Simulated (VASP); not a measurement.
# C (P6_3mc) in VASP: further runs

C is run at these levels: RPBE; tasks: single point.

All numbers are computed with VASP 6.6.1; they aren't measurements. Logs are shortened: lines on timing, memory, paths and dates and some standing lists are left out, and cuts for length are marked.

**1. The cell of the first run**

The structure is hexagonal, space group P6_3mc (No. 186). The conventional cell has a = 2.470 Å, b = 2.470 Å, c = 6.790 Å, α = 90.00°, β = 90.00°, γ = 120.00°. Within 1.9 Å of C (site symmetry 3m) lie 3 C at 1.43 Å. Within 1.9 Å of C (site symmetry 3m) lie 3 C at 1.43 Å.

**2. Single point, RPBE**

Contents of INCAR:

```
PREC = Accurate
ENCUT = 600
EDIFF = 1E-6
ISMEAR = 0
SIGMA = 0.3
LREAL = False
LASPH = True
NELM = 120
ALGO = Normal
ISIF = 2
LWAVE = False
LCHARG = False
GGA = RP
NBANDS = 16
GGA_COMPAT = False
```

Contents of KPOINTS:

```
Automatic mesh
0
Gamma
  11 11 4
```

Contents of POSCAR:

```
C
1.0
    2.4700000000      0.0000000000      0.0000000000
   -1.2350000000      2.1390830000      0.0000000000
    0.0000000000      0.0000000000      6.7900000000
C
4
Direct
    0.0000000000      0.0000000000      0.0000000000
    0.0000000000      0.0000000000      0.5000000000
    0.3333333333      0.6666666667      0.0050000000
    0.6666666667      0.3333333333      0.5050000000
```

Potentials or basis: VASP PAW PBE potentials, release 64 (C).

Run with:

```sh
> cat potpaw_PBE.64/C/POTCAR > POTCAR
> mpirun -np 1 vasp_std > vasp.out
```

OUTCAR:

```text
PREC = Accurate
   ENCUT = 600
   EDIFF = 1E-6
   ISMEAR = 0
   LREAL = False
   LASPH = True
   NELM = 120
   ISIF = 2
   GGA = RP

 ion  position               nearest neighbor table
   1  0.000  0.000  0.000-   3 1.43   3 1.43   3 1.43
   2  0.000  0.000  0.500-   4 1.43   4 1.43   4 1.43
   3  0.333  0.667  0.005-   1 1.43   1 1.43   1 1.43
   4  0.667  0.333  0.505-   2 1.43   2 1.43   2 1.43

  LATTYP: Found a hexagonal cell.
 ALAT       =     2.4700000000
 C/A-ratio  =     2.7489878543

  Lattice vectors:

 A1 = (   2.4700000000,   0.0000000000,   0.0000000000)
 A2 = (  -1.2350000000,   2.1390830000,   0.0000000000)
 A3 = (   0.0000000000,   0.0000000000,   6.7900000000)

Analysis of symmetry for initial positions (statically):
=====================================================================
 Subroutine PRICEL returns:
 Original cell was already a primitive cell.

 Routine SETGRP: Setting up the symmetry group for a
 hexagonal supercell.

 Subroutine GETGRP returns: Found 12 space group operations
 (whereof  6 operations were pure point group operations)
 out of a pool of 24 trial point group operations.

The static configuration has the point symmetry C_3v.
 The point group associated with its full space group is C_6v.

Analysis of symmetry for dynamics (positions and initial velocities):
=====================================================================
 Subroutine PRICEL returns:
 Original cell was already a primitive cell.

 Routine SETGRP: Setting up the symmetry group for a
 hexagonal supercell.

 Subroutine GETGRP returns: Found 12 space group operations
 (whereof  6 operations were pure point group operations)
 out of a pool of 24 trial point group operations.

The dynamic configuration has the point symmetry C_3v.
 The point group associated with its full space group is C_6v.

 Subroutine INISYM returns: Found 12 space group operations
 (whereof  6 operations are pure point group operations),
 and found     1 'primitive' translations

----------------------------------------------------------------------------------------

                                     Primitive cell

  volume of cell :      35.8752

  direct lattice vectors                    reciprocal lattice vectors
     2.470000000  0.000000000  0.000000000     0.404858300  0.233745021  0.000000000
    -1.235000000  2.139083000  0.000000000     0.000000000  0.467490041  0.000000000
     0.000000000  0.000000000  6.790000000     0.000000000  0.000000000  0.147275405

  length of vectors
     2.470000000  2.470000219  6.790000000     0.467490083  0.467490041  0.147275405

  position of ions in fractional coordinates (direct lattice)
     0.000000000  0.000000000  0.000000000
     0.000000000  0.000000000  0.500000000
     0.333333333  0.666666667  0.005000000
     0.666666667  0.333333333  0.505000000

  ion indices of the primitive-cell ions
   primitive index   ion index
                 1           1
                 2           2
                 3           3
                 4           4

----------------------------------------------------------------------------------------

 KPOINTS: Automatic mesh

Automatic generation of k-mesh.
 Grid dimensions read from file:
 generate k-points for:   11   11    4

 Generating k-lattice:

  Cartesian coordinates                     Fractional coordinates (reciprocal lattice)
     0.036805300  0.021249547  0.000000000     0.090909091 -0.000000000  0.000000000
     0.000000000  0.042499095  0.000000000     0.000000000  0.090909091  0.000000000
     0.000000000  0.000000000  0.036818851     0.000000000  0.000000000  0.250000000

  Length of vectors
     0.042499098  0.042499095  0.036818851

  Shift w.r.t. Gamma in fractional coordinates (k-lattice)
     0.000000000  0.000000000  0.000000000

 Subroutine IBZKPT returns following result:
 ===========================================

 Found     48 irreducible k-points:

 Following reciprocal coordinates:
            Coordinates               Weight
  0.000000  0.000000  0.000000      1.000000
  0.090909  0.000000  0.000000      6.000000
  0.181818  0.000000  0.000000      6.000000
  0.272727  0.000000  0.000000      6.000000
  0.363636 -0.000000  0.000000      6.000000
  0.454545  0.000000  0.000000      6.000000
[... 16 lines left out ...]
  0.090909  0.090909  0.250000     12.000000
  0.181818  0.090909  0.250000     24.000000
 [... further k-points ...]
   k-points           NKPTS =     48   k-points in BZ     NKDIM =     48   number of bands    NBANDS=     16
   number of dos      NEDOS =    301   number of ions     NIONS =      4
   total plane-waves  NPLWV =  21600
   dimension x,y,z NGX =    20 NGY =   20 NGZ =   54
   dimension x,y,z NGXF=    40 NGYF=   40 NGZF=  108
   ions per type =               4
   NGX,Y,Z   is equivalent  to a cutoff of  13.46, 13.46, 13.22 a.u.
   NGXF,Y,Z  is equivalent  to a cutoff of  26.92, 26.92, 26.44 a.u.
 SYSTEM =  unknown system
   PREC   = accura    normal or accurate (medium, high low for compatibility)
   ISTART =      0    job   : 0-new  1-cont  2-samecut
   ICHARG =      2    charge: 1-file 2-atom 10-const
   ISPIN  =      1    spin polarized calculation?
   LNONCOLLINEAR =      F non collinear calculations
   LSORBIT =      F    spin-orbit coupling
   LASPH  =      T    aspherical Exc in radial PAW
   ENCUT  =  600.0 eV  44.10 Ry    6.64 a.u.   4.93  4.93 13.56*2*pi/ulx,y,z
   NELM   =    120;   NELMIN=  2; NELMDL= -5     # of ELM steps
   EDIFF  = 0.1E-05   stopping-criterion for ELM
   LREAL  =      F    real-space projection
   EDIFFG = 0.1E-04   stopping-criterion for IOM
   NSW    =      0    number of steps for IOM
   IBRION =     -1    ionic relax: 0-MD 1-quasi-New 2-CG
   NFREE  =      0    steps in history (QN), initial steepest desc. (CG)
   ISIF   =      2    stress and relaxation
   ISYM   =      2    0-nonsym 1-usesym 2-fastsym
   POTIM  = 0.5000    time-step for ionic-motion
   TEBEG  =    0.0;   TEEND  =   0.0 temperature during run
   PSTRESS=    0.0 pullay stress
   NELECT =      16.0000    total number of electrons
   NUPDOWN=      -1.0000    fix difference up-down
   EMIN   =  10.00;   EMAX   =-10.00  energy-range for DOS
   EFERMI =   0.00;   METHOD = LEGACY
   ISMEAR =     0;   SIGMA  =   0.30  broadening in eV -4-tet -1-fermi 0-gaus
   EFERMI_NEDOS =   21; number of points for ismear=-14 and -15
   IALGO  =     38    algorithm
   IMIX   =      4    mixing-type and parameters
     AMIX     =   0.40;   BMIX     =  1.00
     AMIX_MAG =   1.60;   BMIX_MAG =  1.00
  volume/ion in A,a.u.               =       8.97        60.52
  Fermi-wavevector in a.u.,A,eV,Ry     =   1.250787  2.363645 21.285882  1.564468
  Thomas-Fermi vector in A             =   2.384765
   LORBIT       =      0    0 simple, 1 ext, 2 COOP (PROOUT), +10 PAW based schemes
   GGA     = RP    functional components
   LHFCALC =     F    Hartree Fock is set to
   AEXX    =    0.0000 exact exchange contribution
   IVDW    =     0    specifies the selected vdW correction
   LEPSILON=     F    determine dielectric tensor
   LRPA    =     F    only Hartree local field effects (RPA)
 non-spin polarized calculation
 Gauss-broadening in eV      SIGMA  =   0.30
  energy-cutoff  :      600.00
  volume of cell :       35.88
 maximum number of plane-waves:      1226
 NGX is ok and might be reduce to    20

 number of electron      16.0000001 magnetization

 Free energy of the ion-electron system (eV)
  ---------------------------------------------------
  ext. energy  EPLUGINS =         0.00000000
  ---------------------------------------------------
  free energy    TOTEN  =       -35.14307142 eV

  energy without entropy =      -35.14289972  energy(sigma->0) =      -35.14298557

 E-fermi :   4.7125     XC(G=0):  -9.9892

 val. band max:        4.1096399424   @ k =   0.3636   0.2727   0.0000
 cond. band min:       5.3547973223   @ k =   0.3636   0.2727   0.0000
 fundamental gap:      1.2451573799
 Fermi energy:         4.7124639052

 k-point     1 :       0.0000    0.0000    0.0000
  band No.  band energies     occupation
      1     -15.0024      2.00000
      2     -14.7378      2.00000
      3      -3.7152      2.00000
      4      -1.9190      2.00000
      5       1.6653      2.00000
      6       1.6653      2.00000
[... 8 lines left out ...]
     15      15.9581      0.00000
     16      16.2312      0.00000

 k-point     2 :       0.0909    0.0000    0.0000
  band No.  band energies     occupation
      1     -14.8056      2.00000
      2     -14.5441      2.00000
      3      -3.4780      2.00000
      4      -1.6964      2.00000
      5       0.8811      2.00000
      6       0.9133      2.00000
[... 8 lines left out ...]
     15      15.4974      0.00000
     16      15.5972      0.00000

 k-point     3 :       0.1818    0.0000    0.0000
  band No.  band energies     occupation
      1     -14.2179      2.00000
      2     -13.9657      2.00000
      3      -2.7729      2.00000
      4      -1.0709      2.00000
      5      -1.0045      2.00000
      6      -0.9634      2.00000
[... 8 lines left out ...]
     15      15.9587      0.00000
     16      16.0526      0.00000

 k-point     4 :       0.2727    0.0000    0.0000
  band No.  band energies     occupation
      1     -13.2479      2.00000
      2     -13.0109      2.00000
      3      -3.4010      2.00000
      4      -3.3050      2.00000
      5      -1.6212      2.00000
      6      -0.5767      2.00000
[... 8 lines left out ...]
     15      18.7966      0.00000
     16      18.8361      0.00000
[... 324 lines left out ...]
 k-point    22 :       0.4545    0.0000    0.2500
  band No.  band energies     occupation
      1     -10.2733      2.00000
      2     -10.1475      2.00000
      3      -7.9676      2.00000
      4      -7.8657      2.00000
      5      -1.6683      2.00000
      6      -1.6337      2.00000
[... 8 lines left out ...]
     15      18.5203      0.00000
     16      20.0243      0.00000

 k-point    23 :       0.0909    0.0909    0.2500
  band No.  band energies     occupation
      1     -14.3778      2.00000
      2     -14.1973      2.00000
      3      -2.7849      2.00000
      4      -1.5580      2.00000
      5      -0.3035      2.00000
      6      -0.2822      2.00000
[... 8 lines left out ...]
     15      14.7004      0.00000
     16      14.7700      0.00000

 k-point    24 :       0.1818    0.0909    0.2500
  band No.  band energies     occupation
      1     -13.6005      2.00000
      2     -13.4287      2.00000
      3      -2.2495      2.00000
      4      -2.2042      2.00000
      5      -1.8579      2.00000
      6      -0.6815      2.00000
[... 8 lines left out ...]
     15      16.3418      0.00000
     16      16.4587      0.00000

 [... further k-points ...]

------------------------ aborting loop because EDIFF is reached ----------------------------------------

  FORCE on cell =-STRESS in cart. coord.  units (eV):
  Direction    XX          YY          ZZ          XY          YZ          ZX
  --------------------------------------------------------------------------------------
  -------------------------------------------------------------------------------------
  Total        0.6344641      0.6344643      1.0463072      0.0000000      0.0000000     -0.0000000
  in kB       28.3350043     28.3350110     46.7278097      0.0000000      0.0000000     -0.0000000
  external PRESSURE =      34.4659417 kB  Pullay stress =       0.0000000 kB

 VOLUME and BASIS-vectors are now :
 -----------------------------------------------------------------------------
  energy-cutoff  :      600.00
  volume of cell :       35.88
      direct lattice vectors                 reciprocal lattice vectors
     2.470000000  0.000000000  0.000000000     0.404858300  0.233745021  0.000000000
    -1.235000000  2.139083000  0.000000000     0.000000000  0.467490041  0.000000000
     0.000000000  0.000000000  6.790000000     0.000000000  0.000000000  0.147275405

 POSITION                                       TOTAL-FORCE (eV/Angst)
 -----------------------------------------------------------------------------------
      0.00000      0.00000      0.00000        -0.000000     -0.000000      0.556677
      0.00000      0.00000      3.39500         0.000000      0.000000      0.556677
     -0.00000      1.42606      0.03395         0.000000     -0.000000     -0.556677
      1.23500      0.71303      3.42895         0.000000     -0.000000     -0.556677
 -----------------------------------------------------------------------------------
    total drift:                                0.000000      0.000000      0.000052

  FREE ENERGIE OF THE ION-ELECTRON SYSTEM (eV)
  ---------------------------------------------------
  free  energy   TOTEN  =       -35.1430714216 eV

  energy  without entropy=      -35.1428997227  energy(sigma->0) =      -35.14298557
```

Run time: 52 s. Hardware: 1 thread of Intel Xeon 8481C, shared host; peak memory 0.16 GiB.

Results:

```yaml
Free_energy: -35.1431 eV
Pressure: 3.4 GPa
Largest_force: 0.557 eV/Å
```

Forces in eV/Å, atoms in the order of the input:
```
C    0.000  0.000  0.557
C    0.000  0.000  0.557
C    0.000  0.000 -0.557
C    0.000  0.000 -0.557
```

Stress tensor (GPa, compression positive):
```
2.83 0.00 0.00
0.00 2.83 0.00
0.00 0.00 4.67
```

Caveat: the cell stands under pressure; so wide a smearing shifts energies and pressures; this functional lacks dispersion, which binds layers or chains, so the pressure and a relaxed spacing across them are unreliable; the PAW data sets were made with another functional, which shifts forces and pressure a little.

**3. Single point, RPBE**

Contents of INCAR:

```
PREC = Accurate ; ENCUT = 600
EDIFF = 1E-6 ; ISMEAR = 0
SIGMA = 0.1 ; LREAL = F
LASPH = T ; NELM = 120
ALGO = Normal ; ISIF = 2
LWAVE = F ; LCHARG = F
GGA = RP ; NBANDS = 16
GGA_COMPAT = F
```

KPOINTS is that of step 2.

POSCAR is that of step 2.

Potentials or basis: VASP PAW PBE potentials, release 64 (C).

Run with:

```sh
> cat potpaw_PBE.64/C/POTCAR > POTCAR
> mpirun -np 1 vasp_std > vasp.out
```

It took 21 s on 1 thread of Intel Xeon 8481C, shared host; peak memory 0.16 GiB.

The run converged. Its results:

```
Free energy   : -35.1431 eV
Pressure      : 3.4 GPa
Largest force : 0.557 eV/Å
```

Forces in eV/Å, atoms in the order of the input:
```
C    0.000  0.000  0.557
C    0.000  0.000  0.557
C    0.000  0.000 -0.557
C    0.000  0.000 -0.557
```

Stress tensor (GPa, compression positive):
```
2.83 0.00 0.00
0.00 2.83 0.00
0.00 0.00 4.67
```

Caveat: the cell stands under pressure; this functional lacks dispersion, which binds layers or chains, so the pressure and a relaxed spacing across them are unreliable; the PAW data sets were made with another functional, which shifts forces and pressure a little.
